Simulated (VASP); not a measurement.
YN, 2 atoms in the cell. The structure is cubic, space group F-43m (No. 216). Conventional cell: a = 5.437 Å, b = 5.437 Å, c = 5.437 Å, α = 90.00°, β = 90.00°, γ = 90.00°. Within 3.1 Å of Y (site symmetry -43m) lie 4 N at 2.35 Å. Within 3.1 Å of N (site symmetry -43m) lie 4 Y at 2.35 Å.  This cell differs from its parent crystal: volume changed by +10%.

```yaml
Program: VASP 6.6.1
Task: single point
Functional: PBE
Potentials_or_basis: VASP PAW PBE potentials, release 64 (Y_sv, N)
Cutoff: 600 eV
k_mesh: 4 × 4 × 4
Occupations: gaussian, width 0.01 eV
Spin: no spin polarisation
Dipole_correction: no
Further_INCAR_settings: ALGO = Normal; EDIFF = 1e-06; NBANDS = 15
```

Potentials or basis: VASP PAW PBE potentials, release 64 (Y_sv, N).

Launch:

```sh
$ cat potpaw_PBE.64/Y_sv/POTCAR potpaw_PBE.64/N/POTCAR > POTCAR
$ mpirun -np 1 vasp_std > vasp.out
```

Hardware: 1 thread of Intel Xeon 8259CL, with other jobs on the host.

Question: Estimate the wall time of this run.

Answer: Run time: 16 s on 1 thread of Intel Xeon 8259CL, with other jobs on the host, peak memory 0.19 GiB. Counts: scf iterations 13, k points 8.
